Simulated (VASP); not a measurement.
# AgRuC4N4 (P-43m) in VASP: single point with PBE

Aim: the single point of AgRuC4N4 with PBE.

Everything below comes from runs of VASP 6.6.1. Logs are shortened: lines on timing, memory, paths and dates and some standing lists are left out, and cuts for length are marked.

### 1 The cell of the first run

Symmetry: P-43m, No. 215, cubic system. The conventional cell has a = 5.978 Å, b = 5.978 Å, c = 5.978 Å, α = 90.00°, β = 90.00°, γ = 90.00°. Within 2.7 Å of Ag (site symmetry -43m) lie 4 C at 2.02 Å. Within 2.6 Å of Ru (site symmetry -43m) lie 4 N at 1.99 Å. C (site symmetry 3m) has 1 N at 1.17 Å within 1.6 Å. N (site symmetry 3m) has 1 C at 1.17 Å within 1.6 Å.

### 2 Single point, PBE, collinear spin, ferromagnetic start

Input file INCAR:

```
SYSTEM = AgRuC4N4
ALGO     = Normal         ! electronic algorithm
EDIFF    = 1E-6           ! SCF threshold, eV
ENCUT    = 520            ! plane-wave cutoff, eV
GGA      = PE             ! functional
ISIF     = 2              ! what is computed and relaxed
ISMEAR   = 0              ! smearing method
ISPIN    = 2              ! spin polarisation
LASPH    = .TRUE.         ! aspherical terms in the spheres
LCHARG   = .TRUE.         ! write CHGCAR
LELF     = .TRUE.         ! ELF
LMAXMIX  = 4              ! l up to which the mixer works
LORBIT   = 11             ! projections on sites
LREAL    = .FALSE.        ! projectors in reciprocal space
LVHAR    = .TRUE.       
LWAVE    = .FALSE.        ! write WAVECAR
MAGMOM   = 0 1 0 0 0 0 0 0 0 0 ! initial moments
NBANDS   = 46             ! bands
NELM     = 150            ! most SCF steps
PREC     = Accurate       ! precision mode
SIGMA    = 0.1            ! smearing width, eV
```

Input file KPOINTS:

```
k-points
0
G
  4 4 4
  0 0 0
```

Input file POSCAR:

```
AgRuC4N4
1.0
    5.9778846900      0.0000000000      0.0000000000
    0.0000000000      5.9778846900      0.0000000000
    0.0000000000      0.0000000000      5.9778846900
Ag Ru C N
1 1 4 4
Direct
    0.0000000000      0.0000000000      0.0000000000
    0.5000000000      0.5000000000      0.5000000000
    0.1952868500      0.1952868500      0.1952868500
    0.1952868500      0.8047131500      0.8047131500
    0.8047131500      0.1952868500      0.8047131500
    0.8047131500      0.8047131500      0.1952868500
    0.3082866500      0.3082866500      0.3082866500
    0.3082866500      0.6917133500      0.6917133500
    0.6917133500      0.3082866500      0.6917133500
    0.6917133500      0.6917133500      0.3082866500
```

Potentials or basis: VASP PAW PBE potentials, release 64 (Ag, Ru_pv, C, N).

Run with:

```bash
> cat potpaw_PBE.64/Ag/POTCAR potpaw_PBE.64/Ru_pv/POTCAR potpaw_PBE.64/C/POTCAR potpaw_PBE.64/N/POTCAR > POTCAR
> mpirun -np 1 vasp_std > vasp.out
```

OUTCAR:

```text
SYSTEM = AgRuC4N4
   EDIFF = 1E-6
   ENCUT = 520
   GGA = PE
   ISIF = 2
   ISMEAR = 0
   ISPIN = 2
   LASPH = .TRUE.
   LORBIT = 11
   LREAL = .FALSE.
   NELM = 150
   PREC = Accurate

 ion  position               nearest neighbor table
   1  0.000  0.000  0.000-   3 2.02   4 2.02   5 2.02   6 2.02
   2  0.500  0.500  0.500-   7 1.99   8 1.99   9 1.99  10 1.99
   3  0.195  0.195  0.195-   7 1.17   1 2.02
   4  0.195  0.805  0.805-   8 1.17   1 2.02
   5  0.805  0.195  0.805-   9 1.17   1 2.02
   6  0.805  0.805  0.195-  10 1.17   1 2.02
   7  0.308  0.308  0.308-   3 1.17   2 1.99
   8  0.308  0.692  0.692-   4 1.17   2 1.99
   9  0.692  0.308  0.692-   5 1.17   2 1.99
  10  0.692  0.692  0.308-   6 1.17   2 1.99

  LATTYP: Found a simple cubic cell.
 ALAT       =     5.9778846900

  Lattice vectors:

 A1 = (   5.9778846900,   0.0000000000,   0.0000000000)
 A2 = (   0.0000000000,   5.9778846900,   0.0000000000)
 A3 = (   0.0000000000,   0.0000000000,   5.9778846900)

Analysis of symmetry for initial positions (statically):
=====================================================================
 Subroutine PRICEL returns:
 Original cell was already a primitive cell.

 Routine SETGRP: Setting up the symmetry group for a
 simple cubic supercell.

 Subroutine GETGRP returns: Found 24 space group operations
 (whereof 24 operations were pure point group operations)
 out of a pool of 48 trial point group operations.

The static configuration has the point symmetry T_d .

Analysis of symmetry for dynamics (positions and initial velocities):
=====================================================================
 Subroutine PRICEL returns:
 Original cell was already a primitive cell.

 Routine SETGRP: Setting up the symmetry group for a
 simple cubic supercell.

 Subroutine GETGRP returns: Found 24 space group operations
 (whereof 24 operations were pure point group operations)
 out of a pool of 48 trial point group operations.

The dynamic configuration has the point symmetry T_d .

Analysis of structural, dynamic, and magnetic symmetry:
=====================================================================
 Subroutine PRICEL returns:
 Original cell was already a primitive cell.

 Routine SETGRP: Setting up the symmetry group for a
 simple cubic supercell.

 Subroutine GETGRP returns: Found 24 space group operations
 (whereof 24 operations were pure point group operations)
[... 149 lines left out ...]

  energy without entropy =      -73.58071329  energy(sigma->0) =      -73.60303049

 E-fermi :  -0.3969     XC(G=0):  -7.2723

 val. band max:       -0.4014127033   @ k =   0.5000   0.2500   0.2500
 cond. band min:      -0.3905010810   @ k =   0.2500   0.2500   0.0000
 fundamental gap:      0.0109116223
 Fermi energy:        -0.3968516850

 spin component 1

 k-point     1 :       0.0000    0.0000    0.0000
  band No.  band energies     occupation
      1     -44.2585      1.00000
      2     -44.2585      1.00000
      3     -44.2585      1.00000
      4     -18.4930      1.00000
      5     -18.3842      1.00000
      6     -18.3842      1.00000
[... 439 lines left out ...]
     41       4.7830      0.00000
     42       6.5240      0.00000
 Fermi energy:        -0.3968516850

 spin component 2

 k-point     1 :       0.0000    0.0000    0.0000
  band No.  band energies     occupation
      1     -43.6186      1.00000
      2     -43.6186      1.00000
      3     -43.6185      1.00000
      4     -18.4654      1.00000
      5     -18.3564      1.00000
      6     -18.3564      1.00000
[... 439 lines left out ...]
     41       4.8480      0.00000
     42       6.7743      0.00000
 [bands above 42 left out]

------------------------ aborting loop because EDIFF is reached ----------------------------------------

  FORCE on cell =-STRESS in cart. coord.  units (eV):
  Direction    XX          YY          ZZ          XY          YZ          ZX
  --------------------------------------------------------------------------------------
  -------------------------------------------------------------------------------------
  Total        3.9105737      3.9105737      3.9105737      0.0000000     -0.0000000     -0.0000000
  in kB       29.3297567     29.3297567     29.3297567      0.0000000     -0.0000000     -0.0000000
  external PRESSURE =      29.3297567 kB  Pullay stress =       0.0000000 kB

 VOLUME and BASIS-vectors are now :
 -----------------------------------------------------------------------------
  energy-cutoff  :      520.00
  volume of cell :      213.62
      direct lattice vectors                 reciprocal lattice vectors
     5.977884690  0.000000000  0.000000000     0.167283254  0.000000000  0.000000000
     0.000000000  5.977884690  0.000000000     0.000000000  0.167283254  0.000000000
     0.000000000  0.000000000  5.977884690     0.000000000  0.000000000  0.167283254

 POSITION                                       TOTAL-FORCE (eV/Angst)
 -----------------------------------------------------------------------------------
      0.00000      0.00000      0.00000         0.000000      0.000000      0.000000
      2.98894      2.98894      2.98894         0.000000      0.000000      0.000000
      1.16740      1.16740      1.16740        -0.202694     -0.202694     -0.202694
      1.16740      4.81048      4.81048        -0.202694      0.202694      0.202694
      4.81048      1.16740      4.81048         0.202694     -0.202694      0.202694
      4.81048      4.81048      1.16740         0.202694      0.202694     -0.202694
      1.84290      1.84290      1.84290         1.344057      1.344057      1.344057
      1.84290      4.13498      4.13498         1.344057     -1.344057     -1.344057
      4.13498      1.84290      4.13498        -1.344057      1.344057     -1.344057
      4.13498      4.13498      1.84290        -1.344057     -1.344057      1.344057
 -----------------------------------------------------------------------------------
    total drift:                                0.000000      0.000000     -0.000000

  FREE ENERGIE OF THE ION-ELECTRON SYSTEM (eV)
  ---------------------------------------------------
  free  energy   TOTEN  =       -73.6253476861 eV

  energy  without entropy=      -73.5807132935  energy(sigma->0) =      -73.60303049

 total charge

# of ion       s       p       d       tot
------------------------------------------
    1        0.487   0.720   9.020  10.226
    2        0.319   6.261   5.848  12.429
    3        0.975   1.576   0.000   2.552
    4        0.975   1.576   0.000   2.552
    5        0.975   1.576   0.000   2.552
    6        0.975   1.576   0.000   2.552
    7        1.296   2.614   0.000   3.910
    8        1.296   2.614   0.000   3.910
    9        1.296   2.614   0.000   3.910
   10        1.296   2.614   0.000   3.910
--------------------------------------------------
tot          9.892  23.742  14.868  48.501

 magnetization (x)

# of ion       s       p       d       tot
------------------------------------------
    1        0.001  -0.010  -0.028  -0.037
    2        0.003   0.038   0.724   0.765
    3        0.003   0.014   0.000   0.017
    4        0.003   0.014   0.000   0.017
    5        0.003   0.014   0.000   0.017
    6        0.003   0.014   0.000   0.017
    7        0.006  -0.001   0.000   0.005
    8        0.006  -0.001   0.000   0.005
    9        0.006  -0.001   0.000   0.005
   10        0.006  -0.001   0.000   0.005
--------------------------------------------------
tot          0.040   0.082   0.696   0.818
```

It took 4.4 min on 1 thread of Intel Xeon (Emerald Rapids), shared host; peak memory 0.49 GiB.

Results:

```yaml
Free_energy: -73.6253 eV
Pressure: 2.9 GPa
Largest_force: 2.328 eV/Å
Band_gap_on_the_k_mesh: zero (filled and empty bands overlap)
Net_moment: 1.00 μB per cell
Site_moments: Ag -0.04; Ru +0.77; C +0.02; N +0.01 μB
Valence_electrons_inside_the_program's_atomic_spheres: Ag 10.23; Ru 12.43; C 2.55; N 3.91
```

Forces in eV/Å, atoms in the order of the input:
```
Ag   0.000  0.000  0.000
Ru   0.000  0.000  0.000
C   -0.203 -0.203 -0.203
C   -0.203  0.203  0.203
C    0.203 -0.203  0.203
C    0.203  0.203 -0.203
N    1.344  1.344  1.344
N    1.344 -1.344 -1.344
N   -1.344  1.344 -1.344
N   -1.344 -1.344  1.344
```

Levels at points of the mesh, in eV from the Fermi level:
Spin up:
| k point | band 27 | band 28 | band 29 | band 30 | band 31 | band 32 | band 33 | band 34 | band 35 | band 36 |
| --- | --- | --- | --- | --- | --- | --- | --- | --- | --- | --- |
| (0.00, 0.00, 0.00) | -1.31 | -1.31 | -1.17 | -1.17 | -0.20 | -0.20 | -0.20 | 4.51 | 4.51 | 4.51 |
| (0.50, 0.00, 0.00) | -1.56 | -1.56 | -1.26 | -0.69 | -0.01 | 0.26 | 0.26 | 4.20 | 4.20 | 4.61 |
| (0.50, 0.50, 0.00) | -1.51 | -1.51 | -1.23 | -0.72 | -0.03 | 0.21 | 0.21 | 4.30 | 4.30 | 4.62 |
| (0.50, 0.50, 0.50) | -1.27 | -1.27 | -1.07 | -1.07 | -0.12 | -0.12 | -0.12 | 4.62 | 4.62 | 4.62 |
Spin down:
| k point | band 26 | band 27 | band 28 | band 29 | band 30 | band 31 | band 32 | band 33 | band 34 | band 35 |
| --- | --- | --- | --- | --- | --- | --- | --- | --- | --- | --- |
| (0.00, 0.00, 0.00) | -1.32 | -1.32 | -1.32 | -0.93 | -0.93 | 0.39 | 0.39 | 0.39 | 4.64 | 4.64 |
| (0.50, 0.00, 0.00) | -1.89 | -1.47 | -1.47 | -1.00 | -0.56 | 0.59 | 0.77 | 0.77 | 4.27 | 4.27 |
| (0.50, 0.50, 0.00) | -1.75 | -1.43 | -1.43 | -0.98 | -0.59 | 0.57 | 0.74 | 0.74 | 4.33 | 4.33 |
| (0.50, 0.50, 0.50) | -1.28 | -1.28 | -1.28 | -0.83 | -0.83 | 0.50 | 0.50 | 0.50 | 4.71 | 4.71 |

Caveat: forces of over 1 eV/Å act on the atoms, so gaps and moduli don't describe the material at rest.
